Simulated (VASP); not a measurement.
# AlAs4 (P-3m1) in VASP: further runs

Runs on AlAs4. Level: PBE. Tasks: relaxation of shape and atoms at fixed volume, single point.

Program: VASP 6.6.1. These are calculated values, not measurements. Logs are shortened: lines on timing, memory, paths and dates and some standing lists are left out, and cuts for length are marked.

## Step 1: The cell of the first run

It takes space group P-3m1 (No. 164, trigonal). Conventional cell: a = 3.804 Å, b = 3.804 Å, c = 20.196 Å, α = 90.00°, β = 90.00°, γ = 120.00°. Within 3.2 Å of Al (site symmetry 3m) lie 4 As at 2.39 to 2.67 Å and 3 Al at 2.80 Å. Within 3.2 Å of As (site symmetry 3m) lie 4 Al at 2.39 to 2.67 Å. As (site symmetry 3m) has 3 As at 2.55 Å within 3.4 Å. As (site symmetry 3m) has 3 As at 2.55 Å within 3.4 Å. Within 3.4 Å of As (site symmetry 3m) lie 3 As at 2.55 Å.

## Step 2: Relaxation of shape and atoms at fixed volume, PBE (25.31 Å³/atom)

INCAR reads:

```
  PREC = Accurate
  ENCUT = 600
  EDIFF = 1E-7
  ISMEAR = 0
  SIGMA = 0.1
  LREAL = False
  LASPH = True
  NELM = 60
  ALGO = Normal
  ISIF = 4
  LWAVE = False
  LCHARG = False
  GGA = PE
  IBRION = 2
  NSW = 50
  EDIFFG = -0.01
```

KPOINTS reads:

```
regular mesh
0
Gamma
  12 12 2
```

POSCAR reads:

```
AlAs4
1.0
    3.8042862333      0.0000000000      0.0000000000
   -1.9021431166      3.2946085213      0.0000000000
    0.0000000000      0.0000000000     20.1961527038
Al As
2 8
Direct
    0.3333333333      0.6666666667      0.0428858998
    0.6666666667      0.3333333333      0.9571141002
    0.6666666667      0.3333333333      0.0891322895
    0.3333333333      0.6666666667      0.9108677105
    0.0000000000      0.0000000000      0.2659649317
    0.3333333333      0.6666666667      0.3304980724
    0.6666666667      0.3333333333      0.4678497803
    0.3333333333      0.6666666667      0.5321502197
    0.0000000000      0.0000000000      0.7340350683
    0.6666666667      0.3333333333      0.6695019276
```

Potentials or basis: VASP PAW PBE potentials, release 64 (Al, As).

The run is started by

```bash
cat potpaw_PBE.64/Al/POTCAR potpaw_PBE.64/As/POTCAR > POTCAR
mpirun -np 1 vasp_std > vasp.out
```

OUTCAR:

```text
PREC = Accurate
   ENCUT = 600
   EDIFF = 1E-7
   ISMEAR = 0
   LREAL = False
   LASPH = True
   NELM = 60
   ISIF = 4
   GGA = PE
   IBRION = 2
   NSW = 50
   EDIFFG = -0.01

 ion  position               nearest neighbor table
   1  0.333  0.667  0.043-   3 2.39   3 2.39   3 2.39   4 2.67   2 2.80   2 2.80   2 2.80
   2  0.667  0.333  0.957-   4 2.39   4 2.39   4 2.39   3 2.67   1 2.80   1 2.80   1 2.80
   3  0.667  0.333  0.089-   1 2.39   1 2.39   1 2.39   2 2.67
   4  0.333  0.667  0.911-   2 2.39   2 2.39   2 2.39   1 2.67
   5  0.000  0.000  0.266-   6 2.55   6 2.55   6 2.55
   6  0.333  0.667  0.330-   5 2.55   5 2.55   5 2.55
   7  0.667  0.333  0.468-   8 2.55   8 2.55   8 2.55
   8  0.333  0.667  0.532-   7 2.55   7 2.55   7 2.55
   9  0.000  0.000  0.734-  10 2.55  10 2.55  10 2.55
  10  0.667  0.333  0.670-   9 2.55   9 2.55   9 2.55

  LATTYP: Found a hexagonal cell.
 ALAT       =     3.8042862333
 C/A-ratio  =     5.3087889463

  Lattice vectors:

 A1 = (   3.8042862333,   0.0000000000,   0.0000000000)
 A2 = (  -1.9021431166,   3.2946085213,   0.0000000000)
 A3 = (   0.0000000000,   0.0000000000,  20.1961527038)

Analysis of symmetry for initial positions (statically):
=====================================================================
 Subroutine PRICEL returns:
 Original cell was already a primitive cell.

 Routine SETGRP: Setting up the symmetry group for a
 hexagonal supercell.

 Subroutine GETGRP returns: Found 12 space group operations
 (whereof 12 operations were pure point group operations)
 out of a pool of 24 trial point group operations.

The static configuration has the point symmetry D_3d.

Analysis of symmetry for dynamics (positions and initial velocities):
=====================================================================
 Subroutine PRICEL returns:
 Original cell was already a primitive cell.

 Routine SETGRP: Setting up the symmetry group for a
 hexagonal supercell.

 Subroutine GETGRP returns: Found 12 space group operations
 (whereof 12 operations were pure point group operations)
 out of a pool of 24 trial point group operations.

The dynamic configuration has the point symmetry D_3d.

 Subroutine INISYM returns: Found 12 space group operations
 (whereof 12 operations are pure point group operations),
 and found     1 'primitive' translations

----------------------------------------------------------------------------------------

                                     Primitive cell

  volume of cell :     253.1312

  direct lattice vectors                    reciprocal lattice vectors
     3.804286233  0.000000000  0.000000000     0.262861399  0.151763099  0.000000000
    -1.902143117  3.294608521  0.000000000     0.000000000  0.303526198  0.000000000
     0.000000000  0.000000000 20.196152704     0.000000000  0.000000000  0.049514381

  length of vectors
     3.804286233  3.804286233 20.196152704     0.303526198  0.303526198  0.049514381

  position of ions in fractional coordinates (direct lattice)
     0.333333333  0.666666667  0.042885900
     0.666666667  0.333333333  0.957114100
     0.666666667  0.333333333  0.089132290
     0.333333333  0.666666667  0.910867710
     0.000000000  0.000000000  0.265964932
     0.333333333  0.666666667  0.330498072
     0.666666667  0.333333333  0.467849780
     0.333333333  0.666666667  0.532150220
     0.000000000  0.000000000  0.734035068
     0.666666667  0.333333333  0.669501928

  ion indices of the primitive-cell ions
   primitive index   ion index
                 1           1
                 2           2
                 3           3
                 4           4
                 5           5
                 6           6
                 7           7
                 8           8
                 9           9
                10          10

----------------------------------------------------------------------------------------

 KPOINTS: regular mesh

Automatic generation of k-mesh.
 Grid dimensions read from file:
 generate k-points for:   12   12    2

 Generating k-lattice:

  Cartesian coordinates                     Fractional coordinates (reciprocal lattice)
     0.021905117  0.012646925  0.000000000     0.083333333  0.000000000  0.000000000
     0.000000000  0.025293850  0.000000000     0.000000000  0.083333333  0.000000000
     0.000000000  0.000000000  0.024757191     0.000000000  0.000000000  0.500000000

  Length of vectors
     0.025293850  0.025293850  0.024757191

  Shift w.r.t. Gamma in fractional coordinates (k-lattice)
     0.000000000  0.000000000  0.000000000

 Subroutine IBZKPT returns following result:
 ===========================================

 Found     38 irreducible k-points:

 Following reciprocal coordinates:
            Coordinates               Weight
  0.000000  0.000000  0.000000      1.000000
  0.083333  0.000000  0.000000      6.000000
  0.166667  0.000000  0.000000      6.000000
[... 23 lines left out ...]
   ENCUT  =  600.0 eV  44.10 Ry    6.64 a.u.   7.60  7.60 40.34*2*pi/ulx,y,z
   NELM   =     60;   NELMIN=  2; NELMDL= -5     # of ELM steps
   EDIFF  = 0.1E-06   stopping-criterion for ELM
   LREAL  =      F    real-space projection
   EDIFFG = -.1E-01   stopping-criterion for IOM
   NSW    =     50    number of steps for IOM
   IBRION =      2    ionic relax: 0-MD 1-quasi-New 2-CG
   NFREE  =      1    steps in history (QN), initial steepest desc. (CG)
   ISIF   =      4    stress and relaxation
   ISYM   =      2    0-nonsym 1-usesym 2-fastsym
   POTIM  = 0.5000    time-step for ionic-motion
   TEBEG  =    0.0;   TEEND  =   0.0 temperature during run
   PSTRESS=    0.0 pullay stress
   NELECT =      46.0000    total number of electrons
   NUPDOWN=      -1.0000    fix difference up-down
   EMIN   =  10.00;   EMAX   =-10.00  energy-range for DOS
   EFERMI =   0.00;   METHOD = LEGACY
   ISMEAR =     0;   SIGMA  =   0.10  broadening in eV -4-tet -1-fermi 0-gaus
   EFERMI_NEDOS =   21; number of points for ismear=-14 and -15
   IALGO  =     38    algorithm
   IMIX   =      4    mixing-type and parameters
     AMIX     =   0.40;   BMIX     =  1.00
     AMIX_MAG =   1.60;   BMIX_MAG =  1.00
  volume/ion in A,a.u.               =      25.31       170.82
  Fermi-wavevector in a.u.,A,eV,Ry     =   0.927283  1.752310 11.699017  0.859853
  Thomas-Fermi vector in A             =   2.053336
   LORBIT       =      0    0 simple, 1 ext, 2 COOP (PROOUT), +10 PAW based schemes
   GGA     = PE    functional components
   LHFCALC =     F    Hartree Fock is set to
   AEXX    =    0.0000 exact exchange contribution
   IVDW    =     0    specifies the selected vdW correction
   LEPSILON=     F    determine dielectric tensor
   LRPA    =     F    only Hartree local field effects (RPA)
 conjugate gradient relaxation of ions
 non-spin polarized calculation
 Gauss-broadening in eV      SIGMA  =   0.10
  energy-cutoff  :      600.00
  volume of cell :      253.13
 maximum number of plane-waves:      8499
   NGX = 15   NGY = 15   NGZ = 81

--------------------------------------- Ionic step        1  -------------------------------------------

 number of electron      45.9999996 magnetization

 Free energy of the ion-electron system (eV)
  ---------------------------------------------------
  ext. energy  EPLUGINS =         0.00000000
  ---------------------------------------------------
  free energy    TOTEN  =       -45.55157196 eV

  energy without entropy =      -45.54443586  energy(sigma->0) =      -45.54800391

------------------------ aborting loop because EDIFF is reached ----------------------------------------

  FORCE on cell =-STRESS in cart. coord.  units (eV):
  Direction    XX          YY          ZZ          XY          YZ          ZX
  --------------------------------------------------------------------------------------
  -------------------------------------------------------------------------------------
  Total        3.3771184      3.3771184      2.4298554      0.0000000      0.0000000      0.0000000
  in kB       21.3752508     21.3752508     15.3796113      0.0000000      0.0000000      0.0000000
  external PRESSURE =      19.3767043 kB  Pullay stress =       0.0000000 kB
[... 113 lines left out ...]
  FREE ENERGIE OF THE ION-ELECTRON SYSTEM (eV)
  ---------------------------------------------------
  free  energy   TOTEN  =       -45.5794818349 eV

  energy  without entropy=      -45.5731673417  energy(sigma->0) =      -45.57632459

[... ionic steps 4 to 21 ...]

--------------------------------------- Ionic step       22  -------------------------------------------

 number of electron      45.9999995 magnetization

------------------------ aborting loop because EDIFF is reached ----------------------------------------
[... 83 lines left out ...]
--------------------------------------- Ionic step       24  -------------------------------------------

 number of electron      45.9999995 magnetization

 Free energy of the ion-electron system (eV)
  ---------------------------------------------------
  ext. energy  EPLUGINS =         0.00000000
  ---------------------------------------------------
  free energy    TOTEN  =       -45.59920604 eV

  energy without entropy =      -45.59269263  energy(sigma->0) =      -45.59594933

 E-fermi :   3.9296     XC(G=0):  -8.8884

 val. band max:        3.9012336554   @ k =   0.0833   0.0000   0.0000
 cond. band min:       3.9500233881   @ k =   0.3333   0.0000   0.5000
 fundamental gap:      0.0487897326
 Fermi energy:         3.9296399978

 k-point     1 :       0.0000    0.0000    0.0000
  band No.  band energies     occupation
      1     -10.1313      2.00000
      2      -9.8626      2.00000
      3      -9.7068      2.00000
      4      -9.2021      2.00000
      5      -8.0561      2.00000
      6      -4.8460      2.00000
[... 757 lines left out ...]
     28       5.5760      0.00000
     29       6.2646      0.00000

 [... further k-points ...]

------------------------ aborting loop because EDIFF is reached ----------------------------------------

  FORCE on cell =-STRESS in cart. coord.  units (eV):
  Direction    XX          YY          ZZ          XY          YZ          ZX
  --------------------------------------------------------------------------------------
  -------------------------------------------------------------------------------------
  Total        0.1908847      0.1908847      0.2169427      0.0000000      0.0000000      0.0000000
  in kB        1.2081921      1.2081921      1.3731248      0.0000000      0.0000000      0.0000000
  external PRESSURE =       1.2631697 kB  Pullay stress =       0.0000000 kB
[... 25 lines left out ...]
  FREE ENERGIE OF THE ION-ELECTRON SYSTEM (eV)
  ---------------------------------------------------
  free  energy   TOTEN  =       -45.5992060397 eV

  energy  without entropy=      -45.5926926301  energy(sigma->0) =      -45.59594933

 reached required accuracy - stopping structural energy minimisation
```

Wall time 89 min (1 thread of Intel Xeon Platinum 8488C (Sapphire Rapids), shared host); peak memory 0.57 GiB.

What came out:

```
Free energy                  : -45.5992 eV
Energy gained by relaxing    : 4.8 meV/atom
Ionic steps                  : 24
Pressure after relaxing      : 0.1 GPa
Largest force after relaxing : 0.006 eV/Å
Band gap on the k mesh       : zero (bands 23 and 24 overlap by 0.24 eV)
```

Forces on the atoms (eV/Å):
```
Al   0.000  0.000  0.004
Al   0.000  0.000 -0.004
As   0.000  0.000 -0.006
As   0.000  0.000  0.006
As   0.000  0.000 -0.001
As   0.000  0.000 -0.002
As   0.000  0.000  0.002
As   0.000  0.000 -0.002
As   0.000  0.000  0.001
As   0.000  0.000  0.002
```

Step by step:
| step | energy change (eV) | largest force (eV/Å) | pressure (GPa) | volume (Å³) |
| --- | --- | --- | --- | --- |
| 1 | 0.0000 | 0.3246 | 1.94 | 253.13 |
| 2 | -0.0244 | 0.2051 | 1.29 | 253.13 |
| 3 | -0.0279 | 0.1361 | 0.92 | 253.13 |
| 4 | -0.0375 | 0.1079 | 0.68 | 253.13 |
| 5 | -0.0412 | 0.1687 | 0.39 | 253.13 |
| 6 | -0.0443 | 0.0918 | 0.29 | 253.13 |
| 7 | -0.0453 | 0.0413 | 0.20 | 253.13 |
| 8 | -0.0456 | 0.0210 | 0.21 | 253.13 |
| 9 | -0.0456 | 0.0206 | 0.21 | 253.13 |
| 10 | -0.0458 | 0.0178 | 0.23 | 253.13 |
| 11 | -0.0459 | 0.0173 | 0.26 | 253.13 |
| 12 | -0.0459 | 0.0464 | 0.32 | 253.13 |
| 13 | -0.0460 | 0.0288 | 0.29 | 253.13 |
| 14 | -0.0460 | 0.0284 | 0.29 | 253.13 |
| 15 | -0.0462 | 0.0270 | 0.29 | 253.13 |
| 16 | -0.0466 | 0.0244 | 0.30 | 253.13 |
| 17 | -0.0469 | 0.0226 | 0.31 | 253.13 |
| 18 | -0.0471 | 0.0196 | 0.26 | 253.13 |
| 19 | -0.0471 | 0.0489 | 0.18 | 253.13 |
| 20 | -0.0472 | 0.0297 | 0.22 | 253.13 |
| 21 | -0.0474 | 0.0228 | 0.20 | 253.13 |
| 22 | -0.0476 | 0.0133 | 0.13 | 253.13 |
| 23 | -0.0476 | 0.0129 | 0.12 | 253.13 |
| 24 | -0.0476 | 0.0057 | 0.13 | 253.13 |

Final structure:
```cif
data_structure
_symmetry_space_group_name_H-M 'P 1'
_symmetry_Int_Tables_number 1
_cell_length_a 3.8460
_cell_length_b 3.8460
_cell_length_c 19.7600
_cell_angle_alpha 90.000
_cell_angle_beta 90.000
_cell_angle_gamma 120.000
_cell_volume 253.13
loop_
_atom_site_label
_atom_site_type_symbol
_atom_site_fract_x
_atom_site_fract_y
_atom_site_fract_z
_atom_site_occupancy
Al1 Al 0.33333 0.66667 0.04424 1
Al2 Al 0.66667 0.33333 0.95576 1
As1 As 0.66667 0.33333 0.09232 1
As2 As 0.33333 0.66667 0.90768 1
As3 As 0.00000 0.00000 0.26153 1
As4 As 0.33333 0.66667 0.32833 1
As5 As 0.66667 0.33333 0.46678 1
As6 As 0.33333 0.66667 0.53322 1
As7 As 0.00000 0.00000 0.73847 1
As8 As 0.66667 0.33333 0.67167 1
```

Caveat: semilocal functionals underestimate gaps, and a narrow one can read as zero; this functional lacks dispersion, which binds layers or chains, so the pressure and a relaxed spacing across them are unreliable.

## Step 3: Single point, PBE

This run uses another cell than the first one, of 26.10 Å³/atom.

INCAR reads:

```
PREC     = Accurate       # precision mode
ENCUT    = 500            # plane-wave cutoff, eV
EDIFF    = 1E-6           # SCF threshold, eV
ISMEAR   = 0              # smearing method
SIGMA    = 0.2            # smearing width, eV
LREAL    = F              # projectors in reciprocal space
LASPH    = T              # aspherical terms in the spheres
NELM     = 120            # most SCF steps
ALGO     = Normal         # electronic algorithm
ISIF     = 2              # what is computed and relaxed
LWAVE    = F              # write WAVECAR
LCHARG   = F              # write CHGCAR
GGA      = PE             # functional
NBANDS   = 34             # bands
GGA_COMPAT= F
```

KPOINTS reads:

```
Automatic mesh
0
Gamma
  6 6 1
```

Changes to POSCAR since step 2:

```diff
@@ -2,5 +2,5 @@
 1.0
-    3.8042862333      0.0000000000      0.0000000000
-   -1.9021431166      3.2946085213      0.0000000000
-    0.0000000000      0.0000000000     20.1961527038
+    3.8431081619      0.0000000000      0.0000000000
+   -1.9215540809      3.3282292977      0.0000000000
+    0.0000000000      0.0000000000     20.4022501292
 Al As
```

Potentials or basis: VASP PAW PBE potentials, release 64 (Al, As).

The run is started by

```bash
cat potpaw_PBE.64/Al/POTCAR potpaw_PBE.64/As/POTCAR > POTCAR
mpirun -np 1 vasp_std > vasp.out
```

Wall time 88 s (1 thread of Intel Xeon 8481C, shared host); peak memory 0.33 GiB.

Results (log left out):

```
Free energy            : -45.5781 eV
Pressure               : 0.2 GPa
Largest force          : 0.029 eV/Å
Band gap on the k mesh : 0.34 eV (least direct gap 0.42 eV)
```

Forces in eV/Å, atoms in the order of the input:
```
Al   0.000  0.000 -0.011
Al   0.000  0.000  0.011
As   0.000  0.000  0.029
As   0.000  0.000 -0.029
As   0.000  0.000  0.002
As   0.000  0.000  0.009
As   0.000  0.000  0.001
As   0.000  0.000 -0.001
As   0.000  0.000 -0.002
As   0.000  0.000 -0.009
```

Stress tensor (GPa, compression positive):
```
 0.33  0.00  0.00
 0.00  0.33  0.00
 0.00  0.00 -0.05
```

Levels at points of the mesh, in eV from the valence-band top:
| k point | band 19 | band 20 | band 21 | band 22 | band 23 | band 24 | band 25 | band 26 | band 27 | band 28 |
| --- | --- | --- | --- | --- | --- | --- | --- | --- | --- | --- |
| (0.00, 0.00, 0.00) | -1.15 | -0.80 | -0.27 | -0.27 | -0.08 | 0.34 | 1.46 | 1.47 | 1.81 | 2.02 |
| (0.50, 0.00, 0.00) | -2.23 | -2.13 | -1.65 | -1.48 | -1.41 | 0.68 | 0.74 | 0.90 | 1.39 | 1.81 |

Caveat: this functional lacks dispersion, which binds layers or chains, so the pressure and a relaxed spacing across them are unreliable. A k mesh can miss the band edges.

## Step 4: Single point, PBE

This run uses another cell than the first one, of 23.80 Å³/atom.

INCAR reads:

```
SYSTEM = AlAs4
  PREC = Accurate
  ENCUT = 500
  EDIFF = 1E-6
  ISMEAR = 0
  SIGMA = 0.1
  LREAL = .FALSE.
  LASPH = .TRUE.
  NELM = 120
  ALGO = Normal
  ISIF = 2
  LWAVE = .FALSE.
  LCHARG = .TRUE.
  GGA = PE
  LELF = .TRUE.
  LVHAR = .TRUE.
  NBANDS = 34
  GGA_COMPAT = .FALSE.
```

KPOINTS reads:

```
regular mesh
0
G
  6 6 1
  0 0 0
```

POSCAR reads:

```
AlAs4
1.0
    3.8880712623      0.0000000000      0.0000000000
   -1.9440356311      3.3671684849      0.0000000000
    0.0000000000      0.0000000000     18.1819287793
Al As
2 8
Direct
    0.3333333333      0.6666666667      0.0486161230
    0.6666666667      0.3333333333      0.9513838770
    0.6666666667      0.3333333333      0.0996644614
    0.3333333333      0.6666666667      0.9003355386
    0.0000000000      0.0000000000      0.2515344907
    0.3333333333      0.6666666667      0.3219205666
    0.6666666667      0.3333333333      0.4645733962
    0.3333333333      0.6666666667      0.5354266038
    0.0000000000      0.0000000000      0.7484655093
    0.6666666667      0.3333333333      0.6780794334
```

The run is started by

```bash
cat potpaw_PBE.64/Al/POTCAR potpaw_PBE.64/As/POTCAR > POTCAR
mpirun -np 1 vasp_std > vasp.out
```

It took 2.4 min on 1 thread of Intel Xeon 8481C, shared host; peak memory 0.32 GiB.

Results (log left out):

- Free energy: -45.5170 eV
- Pressure: 0.2 GPa
- Largest force: 0.135 eV/Å
- Band gap on the k mesh: 0.25 eV (least direct gap 0.63 eV)

Forces on the atoms (eV/Å):
```
Al   0.000  0.000 -0.023
Al   0.000  0.000  0.023
As   0.000  0.000 -0.012
As   0.000  0.000  0.012
As   0.000  0.000 -0.100
As   0.000  0.000  0.135
As   0.000  0.000 -0.051
As   0.000  0.000  0.051
As   0.000  0.000  0.100
As   0.000  0.000 -0.135
```

Stress tensor (GPa, compression positive):
```
-0.21  0.00  0.00
 0.00 -0.21  0.00
 0.00  0.00  1.07
```

Levels at points of the mesh, in eV from the valence-band top:
| k point | band 19 | band 20 | band 21 | band 22 | band 23 | band 24 | band 25 | band 26 | band 27 | band 28 |
| --- | --- | --- | --- | --- | --- | --- | --- | --- | --- | --- |
| (0.00, 0.00, 0.00) | -1.41 | -0.99 | -0.78 | -0.78 | -0.23 | 0.69 | 1.13 | 1.47 | 1.69 | 1.69 |
| (0.50, 0.00, 0.00) | -2.70 | -2.19 | -1.85 | -1.72 | -1.27 | 0.41 | 0.45 | 0.59 | 1.16 | 1.52 |

## Step 5: Summary

```csv
task,cell,k mesh,cutoff (eV),smearing,gap on the mesh (eV),pressure (GPa),largest force (eV/Å)
relaxation of shape and atoms at fixed volume,"relaxed from a = 3.804, b = 3.804, c = 20.196 Å, angles 90.0, 90.0, 120.0°, 10 atoms, atomic positions A",12 × 12 × 2,600,gaussian 0.1 eV,none,0.1,0.01
single point,"a = 3.843, b = 3.843, c = 20.402 Å, angles 90.0, 90.0, 120.0°, 10 atoms, atomic positions A",6 × 6 × 1,500,gaussian 0.2 eV,0.34,0.2,0.03
single point,"a = 3.888, b = 3.888, c = 18.182 Å, angles 90.0, 90.0, 120.0°, 10 atoms, atomic positions B",6 × 6 × 1,500,gaussian 0.1 eV,0.25,0.2,0.13
```

Alike in all rows: level PBE; potentials or basis VASP PAW PBE potentials, release 64 (Al, As); no spin polarisation.

Caveats: this functional lacks dispersion, which binds layers or chains, so the pressure and a relaxed spacing across them are unreliable (at least some runs); semilocal functionals underestimate gaps, and a narrow one can read as zero (at least some runs).

Absolute energies hang on the potentials; compare differences alone.

The gap in the log of VASP goes by the Fermi energy; the results here count the filled bands.